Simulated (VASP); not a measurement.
# MgO (R-3m) in VASP: notebook

Runs on MgO. Level: LDA. Tasks: relaxation of the atoms, single point.

All numbers are computed with VASP 6.6.1; they aren't measurements. Logs are shortened: lines on timing, memory, paths and dates and some standing lists are left out, and cuts for length are marked.

## 1. The cell of the first run

It takes space group R-3m (No. 166, trigonal). Conventional cell: a = 2.971 Å, b = 2.971 Å, c = 7.163 Å, α = 90.00°, β = 90.00°, γ = 120.00°. Within 2.8 Å of Mg (site symmetry -3m) lie 6 O at 2.09 Å. O (site symmetry -3m) has 6 Mg at 2.09 Å within 2.8 Å.

## 2. Relaxation of the atoms, LDA (strained cell)

The input, INCAR:

```
SYSTEM = MgO
  ALGO = Normal
  EDIFF = 1E-7
  EDIFFG = -0.002
  ENCUT = 520
  GGA = CA
  GGA_COMPAT = .False.
  IBRION = 2
  ISIF = 2
  ISMEAR = 0
  LASPH = .True.
  LCHARG = .False.
  LREAL = .False.
  LWAVE = .False.
  NELM = 120
  NELMIN = 4
  NSW = 60
  PREC = Accurate
  SIGMA = 0.02
```

The input, KPOINTS:

```
k-points
0
Gamma
  9 9 9
  0 0 0
```

The input, POSCAR:

```
MgO
1.0
   -0.0221901551      2.0789401531      2.0789401531
    2.0789401531     -0.0221901551      2.0789401531
    2.0789401531      2.0789401531     -0.0221901551
Mg O
1 1
Direct
    0.0000000000      0.0000000000      0.0000000000
    0.5000000000      0.5000000000      0.5000000000
```

Potentials or basis: VASP PAW LDA potentials, release 64 (Mg, O).

Command:

```bash
cat potpaw_LDA.64/Mg/POTCAR potpaw_LDA.64/O/POTCAR > POTCAR
mpirun -np 1 vasp_std > vasp.out
```

OUTCAR:

```text
SYSTEM = MgO
   EDIFF = 1E-7
   EDIFFG = -0.002
   ENCUT = 520
   GGA = CA
   IBRION = 2
   ISIF = 2
   ISMEAR = 0
   LASPH = .True.
   LREAL = .False.
   NELM = 120
   NELMIN = 4
   NSW = 60
   PREC = Accurate

 ion  position               nearest neighbor table
   1  0.000  0.000  0.000-   2 2.09   2 2.09   2 2.09   2 2.09   2 2.09   2 2.09
   2  0.500  0.500  0.500-   1 2.09   1 2.09   1 2.09   1 2.09   1 2.09   1 2.09

  LATTYP: Found a trigonal (rhomboedric) cell.
 ALAT       =     2.9401490988
 COS(alpha) =     0.4892983447

  Lattice vectors:

 A1 = (  -0.0221901551,   2.0789401531,   2.0789401531)
 A2 = (   2.0789401531,  -0.0221901551,   2.0789401531)
 A3 = (   2.0789401531,   2.0789401531,  -0.0221901551)

Analysis of symmetry for initial positions (statically):
=====================================================================
 Subroutine PRICEL returns:
 Original cell was already a primitive cell.

 Routine SETGRP: Setting up the symmetry group for a
 trigonal (rhombohedral) supercell.

 Subroutine GETGRP returns: Found 12 space group operations
 (whereof 12 operations were pure point group operations)
 out of a pool of 12 trial point group operations.

The static configuration has the point symmetry D_3d.

Analysis of symmetry for dynamics (positions and initial velocities):
=====================================================================
 Subroutine PRICEL returns:
 Original cell was already a primitive cell.

 Routine SETGRP: Setting up the symmetry group for a
 trigonal (rhombohedral) supercell.

 Subroutine GETGRP returns: Found 12 space group operations
 (whereof 12 operations were pure point group operations)
 out of a pool of 12 trial point group operations.

The dynamic configuration has the point symmetry D_3d.

 Subroutine INISYM returns: Found 12 space group operations
 (whereof 12 operations are pure point group operations),
 and found     1 'primitive' translations

----------------------------------------------------------------------------------------

                                     Primitive cell

  volume of cell :      18.2580

  direct lattice vectors                    reciprocal lattice vectors
    -0.022190155  2.078940153  2.078940153    -0.236690335  0.239243973  0.239243973
     2.078940153 -0.022190155  2.078940153     0.239243973 -0.236690335  0.239243973
     2.078940153  2.078940153 -0.022190155     0.239243973  0.239243973 -0.236690335

  length of vectors
     2.940149099  2.940149099  2.940149099     0.412913638  0.412913638  0.412913638

  position of ions in fractional coordinates (direct lattice)
     0.000000000  0.000000000  0.000000000
     0.500000000  0.500000000  0.500000000

  ion indices of the primitive-cell ions
   primitive index   ion index
                 1           1
                 2           2

----------------------------------------------------------------------------------------

 KPOINTS: k-points

Automatic generation of k-mesh.
 Grid dimensions read from file:
 generate k-points for:    9    9    9

 Generating k-lattice:

  Cartesian coordinates                     Fractional coordinates (reciprocal lattice)
    -0.026298926  0.026582664  0.026582664     0.111111111 -0.000000000 -0.000000000
     0.026582664 -0.026298926  0.026582664    -0.000000000  0.111111111 -0.000000000
     0.026582664  0.026582664 -0.026298926    -0.000000000 -0.000000000  0.111111111

  Length of vectors
     0.045879293  0.045879293  0.045879293

  Shift w.r.t. Gamma in fractional coordinates (k-lattice)
     0.000000000  0.000000000  0.000000000

 Subroutine IBZKPT returns following result:
 ===========================================

 Found     85 irreducible k-points:

 Following reciprocal coordinates:
            Coordinates               Weight
  0.000000  0.000000  0.000000      1.000000
  0.111111  0.000000  0.000000      6.000000
  0.222222  0.000000  0.000000      6.000000
  0.333333  0.000000  0.000000      6.000000
  0.444444  0.000000  0.000000      6.000000
  0.111111  0.111111  0.000000      6.000000
[... 16 lines left out ...]
 -0.333333  0.333333  0.000000      6.000000
  0.444444  0.444444  0.000000      6.000000
 [... further k-points ...]
   k-points           NKPTS =     85   k-points in BZ     NKDIM =     85   number of bands    NBANDS=      8
   number of dos      NEDOS =    301   number of ions     NIONS =      2
   total plane-waves  NPLWV =  13824
   dimension x,y,z NGX =    24 NGY =   24 NGZ =   24
   dimension x,y,z NGXF=    48 NGYF=   48 NGZF=   48
   ions per type =               1   1
   NGX,Y,Z   is equivalent  to a cutoff of  13.57, 13.57, 13.57 a.u.
   NGXF,Y,Z  is equivalent  to a cutoff of  27.14, 27.14, 27.14 a.u.
 SYSTEM =  MgO
   PREC   = accura    normal or accurate (medium, high low for compatibility)
   ISTART =      0    job   : 0-new  1-cont  2-samecut
   ICHARG =      2    charge: 1-file 2-atom 10-const
   ISPIN  =      1    spin polarized calculation?
   LNONCOLLINEAR =      F non collinear calculations
   LSORBIT =      F    spin-orbit coupling
   LASPH  =      T    aspherical Exc in radial PAW
   ENCUT  =  520.0 eV  38.22 Ry    6.18 a.u.   5.47  5.47  5.47*2*pi/ulx,y,z
   NELM   =    120;   NELMIN=  4; NELMDL= -5     # of ELM steps
   EDIFF  = 0.1E-06   stopping-criterion for ELM
   LREAL  =      F    real-space projection
   EDIFFG = -.2E-02   stopping-criterion for IOM
   NSW    =     60    number of steps for IOM
   IBRION =      2    ionic relax: 0-MD 1-quasi-New 2-CG
   NFREE  =      1    steps in history (QN), initial steepest desc. (CG)
   ISIF   =      2    stress and relaxation
   ISYM   =      2    0-nonsym 1-usesym 2-fastsym
   POTIM  = 0.5000    time-step for ionic-motion
   TEBEG  =    0.0;   TEEND  =   0.0 temperature during run
   PSTRESS=    0.0 pullay stress
   NELECT =       8.0000    total number of electrons
   NUPDOWN=      -1.0000    fix difference up-down
   EMIN   =  10.00;   EMAX   =-10.00  energy-range for DOS
   EFERMI =   0.00;   METHOD = LEGACY
   ISMEAR =     0;   SIGMA  =   0.02  broadening in eV -4-tet -1-fermi 0-gaus
   EFERMI_NEDOS =   21; number of points for ismear=-14 and -15
   IALGO  =     38    algorithm
   IMIX   =      4    mixing-type and parameters
     AMIX     =   0.40;   BMIX     =  1.00
     AMIX_MAG =   1.60;   BMIX_MAG =  1.00
  volume/ion in A,a.u.               =       9.13        61.61
  Fermi-wavevector in a.u.,A,eV,Ry     =   1.243427  2.349736 21.036101  1.546110
  Thomas-Fermi vector in A             =   2.377738
   LORBIT       =      0    0 simple, 1 ext, 2 COOP (PROOUT), +10 PAW based schemes
   GGA     = CA    functional components
   LHFCALC =     F    Hartree Fock is set to
   AEXX    =    0.0000 exact exchange contribution
   IVDW    =     0    specifies the selected vdW correction
   LEPSILON=     F    determine dielectric tensor
   LRPA    =     F    only Hartree local field effects (RPA)
 conjugate gradient relaxation of ions
 non-spin polarized calculation
 Gauss-broadening in eV      SIGMA  =   0.02
  energy-cutoff  :      520.00
  volume of cell :       18.26
 maximum number of plane-waves:       531
 NGX is ok and might be reduce to    24

 number of electron       8.0000002 magnetization

 Free energy of the ion-electron system (eV)
  ---------------------------------------------------
  ext. energy  EPLUGINS =         0.00000000
  ---------------------------------------------------
  free energy    TOTEN  =       -13.43722275 eV

  energy without entropy =      -13.43722275  energy(sigma->0) =      -13.43722275

 E-fermi :   3.2416     XC(G=0): -11.7032

 val. band max:        3.1389580297   @ k =   0.0000   0.0000   0.0000
 cond. band min:       7.9372634067   @ k =   0.0000   0.0000   0.0000
 fundamental gap:      4.7983053770
 Fermi energy:         3.2415685808

 k-point     1 :       0.0000    0.0000    0.0000
  band No.  band energies     occupation
      1     -14.0666      2.00000
      2       3.0179      2.00000
      3       3.0179      2.00000
      4       3.1390      2.00000
      5       7.9373      0.00000
      6      18.5507      0.00000
      7      18.5507      0.00000
      8      19.0313      0.00000

 k-point     2 :       0.1111    0.0000    0.0000
  band No.  band energies     occupation
      1     -13.9269      2.00000
      2       2.2335      2.00000
      3       2.9329      2.00000
      4       3.0388      2.00000
      5       8.6803      0.00000
      6      17.2161      0.00000
      7      18.8590      0.00000
      8      19.2748      0.00000

 k-point     3 :       0.2222    0.0000    0.0000
  band No.  band energies     occupation
      1     -13.5502      2.00000
      2       0.6875      2.00000
      3       2.7261      2.00000
      4       2.8245      2.00000
      5       9.9789      0.00000
      6      15.7239      0.00000
      7      19.4405      0.00000
      8      19.7705      0.00000

 k-point     4 :       0.3333    0.0000    0.0000
  band No.  band energies     occupation
      1     -13.0709      2.00000
      2      -0.7634      2.00000
      3       2.5040      2.00000
      4       2.5953      2.00000
      5      10.7873      0.00000
      6      15.3147      0.00000
      7      19.5024      0.00000
      8      19.7400      0.00000

 k-point     5 :       0.4444    0.0000    0.0000
  band No.  band energies     occupation
      1     -12.7188      2.00000
      2      -1.6448      2.00000
      3       2.3656      2.00000
      4       2.4527      2.00000
      5      10.9634      0.00000
      6      15.5896      0.00000
      7      19.2961      0.00000
      8      19.5161      0.00000

 k-point     6 :       0.1111    0.1111    0.0000
  band No.  band energies     occupation
      1     -13.8803      2.00000
      2       2.1840      2.00000
      3       2.8173      2.00000
      4       2.9095      2.00000
      5       8.9225      0.00000
      6      16.8264      0.00000
      7      19.0000      0.00000
      8      19.3114      0.00000

 k-point     7 :       0.2222    0.1111    0.0000
  band No.  band energies     occupation
      1     -13.5853      2.00000
      2       1.0418      2.00000
      3       2.6144      2.00000
      4       2.6998      2.00000
      5      10.0470      0.00000
      6      15.5218      0.00000
      7      19.3746      0.00000
      8      19.7990      0.00000
[... 133 lines left out ...]
 k-point    20 :       0.3333    0.3333    0.0000
  band No.  band energies     occupation
      1     -12.8182      2.00000
      2      -0.4991      2.00000
      3       1.8942      2.00000
      4       2.0176      2.00000
      5      12.4069      0.00000
      6      12.9128      0.00000
      7      16.8928      0.00000
      8      21.1450      0.00000

 k-point    21 :       0.4444    0.3333    0.0000
  band No.  band energies     occupation
      1     -12.5575      2.00000
      2      -0.8505      2.00000
      3       1.4359      2.00000
      4       1.8905      2.00000
      5      12.6902      0.00000
      6      13.1849      0.00000
      7      16.2486      0.00000
      8      21.4779      0.00000

 k-point    22 :      -0.4444    0.3333   -0.0000
  band No.  band energies     occupation
      1     -12.3934      2.00000
      2      -0.7806      2.00000
      3       0.5715      2.00000
      4       1.9080      2.00000
      5      12.9805      0.00000
      6      14.4053      0.00000
      7      15.7783      0.00000
      8      21.3058      0.00000

 k-point    23 :      -0.3333    0.3333    0.0000
  band No.  band energies     occupation
      1     -12.4137      2.00000
      2      -0.3215      2.00000
      3      -0.1519      2.00000
      4       2.0645      2.00000
      5      13.3622      0.00000
      6      15.2591      0.00000
      7      15.5339      0.00000
      8      20.9212      0.00000

 k-point    24 :       0.4444    0.4444    0.0000
  band No.  band energies     occupation
      1     -12.4270      2.00000
      2      -1.1146      2.00000
      3       1.6220      2.00000
      4       1.7545      2.00000
      5      12.0560      0.00000
      6      13.0196      0.00000
      7      16.1895      0.00000
      8      21.8332      0.00000

 [... further k-points ...]

------------------------ aborting loop because EDIFF is reached ----------------------------------------

  FORCE on cell =-STRESS in cart. coord.  units (eV):
  Direction    XX          YY          ZZ          XY          YZ          ZX
  --------------------------------------------------------------------------------------
  -------------------------------------------------------------------------------------
  Total       -0.4753003     -0.4753003     -0.4753003      0.1805596      0.1805596      0.1805596
  in kB      -41.7085122    -41.7085122    -41.7085122     15.8444480     15.8444480     15.8444480
  external PRESSURE =     -41.7085122 kB  Pullay stress =       0.0000000 kB

 VOLUME and BASIS-vectors are now :
 -----------------------------------------------------------------------------
  energy-cutoff  :      520.00
  volume of cell :       18.26
      direct lattice vectors                 reciprocal lattice vectors
    -0.022190155  2.078940153  2.078940153    -0.236690335  0.239243973  0.239243973
     2.078940153 -0.022190155  2.078940153     0.239243973 -0.236690335  0.239243973
     2.078940153  2.078940153 -0.022190155     0.239243973  0.239243973 -0.236690335

 POSITION                                       TOTAL-FORCE (eV/Angst)
 -----------------------------------------------------------------------------------
      0.00000      0.00000      0.00000         0.000000      0.000000     -0.000000
      2.06785      2.06785      2.06785        -0.000000     -0.000000      0.000000
 -----------------------------------------------------------------------------------
    total drift:                               -0.000000     -0.000000      0.000000

  FREE ENERGIE OF THE ION-ELECTRON SYSTEM (eV)
  ---------------------------------------------------
  free  energy   TOTEN  =       -13.4372227479 eV

  energy  without entropy=      -13.4372227479  energy(sigma->0) =      -13.43722275

 reached required accuracy - stopping structural energy minimisation
```

It took 14 s on 1 thread of Intel Xeon (Emerald Rapids), shared host; peak memory 0.13 GiB.

Results:

```yaml
Free_energy: -13.4372 eV
Pressure_after_relaxing: -4.2 GPa
Band_gap_on_the_k_mesh: 4.80 eV
```

Stress tensor (GPa, compression positive):
```
-4.17  1.58  1.58
 1.58 -4.17  1.58
 1.58  1.58 -4.17
```

Final structure:
```
CELL_PARAMETERS angstrom
-0.02219 2.07894 2.07894
2.07894 -0.02219 2.07894
2.07894 2.07894 -0.02219
ATOMIC_POSITIONS crystal
Mg 0.00000 0.00000 0.00000
O 0.50000 0.50000 0.50000
```

Caveat: the cell differs from its parent crystal (strained cell).

## 3. Relaxation of the atoms, LDA (strained cell)

The input, INCAR:

```
  PREC = Accurate
  ENCUT = 520
  EDIFF = 1E-7
  ISMEAR = 0
  SIGMA = 0.02
  LREAL = False
  LASPH = True
  NELM = 120
  ALGO = Normal
  ISIF = 2
  LWAVE = False
  LCHARG = False
  GGA = CA
  IBRION = 2
  NSW = 60
  EDIFFG = -0.002
  GGA_COMPAT = False
  NELMIN = 4
```

The input, KPOINTS:

```
Automatic mesh
0
Gamma
  9 9 9
```

The input, POSCAR:

```
MgO
1.0
   -0.0147453006      2.0863850075      2.0863850075
    2.0863850075     -0.0147453006      2.0863850075
    2.0863850075      2.0863850075     -0.0147453006
Mg O
1 1
Direct
    0.0000000000      0.0000000000      0.0000000000
    0.5000000000      0.5000000000      0.5000000000
```

Potentials or basis: VASP PAW LDA potentials, release 64 (Mg, O).

Command:

```bash
cat potpaw_LDA.64/Mg/POTCAR potpaw_LDA.64/O/POTCAR > POTCAR
mpirun -np 1 vasp_std > vasp.out
```

Wall time 7.7 s (1 thread of Intel Xeon 8481C, shared host); peak memory 0.14 GiB.

The run converged. Its results:

| Item | Value |
| --- | --- |
| Free energy | -13.4361 eV |
| Pressure after relaxing | -5.0 GPa |
| Band gap on the k mesh | 4.77 eV |

Stress tensor (GPa, compression positive):
```
-5.03  1.05  1.05
 1.05 -5.03  1.05
 1.05  1.05 -5.03
```

Final structure:
```
Mg O
1.0
    -0.01475    2.08639    2.08639
     2.08639   -0.01475    2.08639
     2.08639    2.08639   -0.01475
Mg O
1 1
Direct
  0.00000 0.00000 0.00000
  0.50000 0.50000 0.50000
```

Levels at points of the mesh, in eV from the valence-band top:
```
           k point  band 2  band 3  band 4  band 5  band 6  band 7
(0.00, 0.00, 0.00)   -0.08   -0.08    0.00    4.77   15.46   15.46
```

Caveat: the cell differs from its parent crystal (strained cell).

## 4. Single point, LDA (strained cell)

The input, INCAR:

```
PREC     = Accurate       # precision mode
ENCUT    = 600            # plane-wave cutoff, eV
EDIFF    = 1E-6           # SCF threshold, eV
ISMEAR   = 0              # smearing method
SIGMA    = 0.02           # smearing width, eV
LREAL    = F              # projectors in reciprocal space
LASPH    = T              # aspherical terms in the spheres
NELM     = 120            # most SCF steps
ALGO     = Normal         # electronic algorithm
ISIF     = 2              # what is computed and relaxed
LWAVE    = F              # write WAVECAR
LCHARG   = F              # write CHGCAR
NBANDS   = 11             # bands
GGA_COMPAT= F
```

The input, KPOINTS:

```
regular mesh
0
Gamma
  9 9 9
```

The input, POSCAR:

```
MgO
1.0
   -0.0221901551      2.0789401531      2.0789401531
    2.0789401531     -0.0221901551      2.0789401531
    2.0789401531      2.0789401531     -0.0221901551
Mg O
1 1
Direct
    0.0000000000      0.0000000000      0.0000000000
    0.5000000000      0.5000000000      0.5000000000
```

Command:

```bash
cat potpaw_LDA.64/Mg/POTCAR potpaw_LDA.64/O/POTCAR > POTCAR
mpirun -np 1 vasp_std > vasp.out
```

Wall time 7.4 s (1 thread of Intel Xeon 8481C, shared host); peak memory 0.14 GiB.

The run converged. Its results:

- Free energy: -13.4406 eV
- Pressure: -4.4 GPa
- Band gap on the k mesh: 4.80 eV

Stress tensor (GPa, compression positive):
```
-4.44  1.58  1.58
 1.58 -4.44  1.58
 1.58  1.58 -4.44
```

Levels at points of the mesh, in eV from the valence-band top:
```tsv
k point	band 2	band 3	band 4	band 5	band 6	band 7
(0.00, 0.00, 0.00)	-0.12	-0.12	0.00	4.80	15.41	15.41
```

Caveat: the cell differs from its parent crystal (strained cell); the cell stands under tension.

## 5. Overview

| task | cell | cutoff (eV) | gap on the mesh (eV) | pressure (GPa) |
| --- | --- | --- | --- | --- |
| relaxation of the atoms | atoms relaxed from a = 2.940 Å, angles 60.7°, 2 atoms | 520 | 4.80 | -4.2 |
| relaxation of the atoms | atoms relaxed from a = 2.951 Å, angles 60.5°, 2 atoms | 520 | 4.77 | -5.0 |
| single point | a = 2.940 Å, angles 60.7°, 2 atoms | 600 | 4.80 | -4.4 |

Alike in all rows: level LDA; potentials or basis VASP PAW LDA potentials, release 64 (Mg, O); no spin polarisation; k mesh 9 × 9 × 9; smearing gaussian 0.02 eV.

Caveats: the cell stands under tension (at least some runs).

Absolute energies hang on the potentials; compare differences alone.
